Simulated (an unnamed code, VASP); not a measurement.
# HfTe6Mo in VASP and in the unnamed code

```xyz
8
Lattice="4.3346 0.0000 0.0000 0.0000 4.3346 0.0000 0.0000 0.0000 12.8702" Properties=species:S:1:pos:R:3 pbc="T T T"
Hf    0.0000    0.0000    0.0000
Te    2.1673    2.1673    1.4154
Te    0.0000    2.1673    8.2250
Te    2.1673    2.1673   11.4548
Te    2.1673    0.0000    8.2250
Te    0.0000    2.1673    4.6452
Te    2.1673    0.0000    4.6452
Mo    0.0000    0.0000    6.4351
```

Change from the starting cell: species swapped into the CeGa6Pd type (P4/mmm, No. 123).

Alike in both runs: functional PBE; k mesh 3 × 3 × 2; occupations gaussian, width 0.2 eV; no spin polarisation.

The unnamed code relaxed the structure, and its values are those at the end. VASP's run is a single point on that final structure, the one shown.

|  | VASP | unnamed code |
| --- | --- | --- |
| version | VASP 6.6.1 | unnamed code |
| potentials or method | VASP PAW PBE potentials, release 64 (Hf_pv, Te, Mo_sv) | scalar-relativistic, plane waves, PAW |
| plane-wave cutoff (eV) | 500 | 420 |
| valence electrons in the cell | 60 | 136 |

|  | VASP | unnamed code | unnamed code less VASP |
| --- | --- | --- | --- |
| gap on the k mesh at the Fermi level (eV) | none | none | - |
| pressure (GPa) | 0.0 | 0.0 | +0.07 |
| rms of the force components (eV/Å) | 0.008 | 0.008 | -0.0002 |

A gap of «none» marks a metal or a gap that the smearing closes. VASP's potentials hold 60 valence electrons a cell and the unnamed code's 136, so a difference there can come from the potentials and not from the codes.

The k mesh is coarse, so the values compare programs but aren't converged. Spin-orbit coupling is off throughout.

Time and hardware:

- unnamed code: 135 s of wall time on 1 thread of an Intel Xeon Platinum 8259CL (Skylake/Cascade Lake), started by `dft run input.yaml --threads 1 --pin off --max-ram 2560MiB --backend cpu --events-out ev --progress --plain --runs-dir out`.

Each time is that of a single run on a shared host, so it is rough. The unnamed code's time covers its whole relaxation, of 15 steps. The unnamed code was a development build.
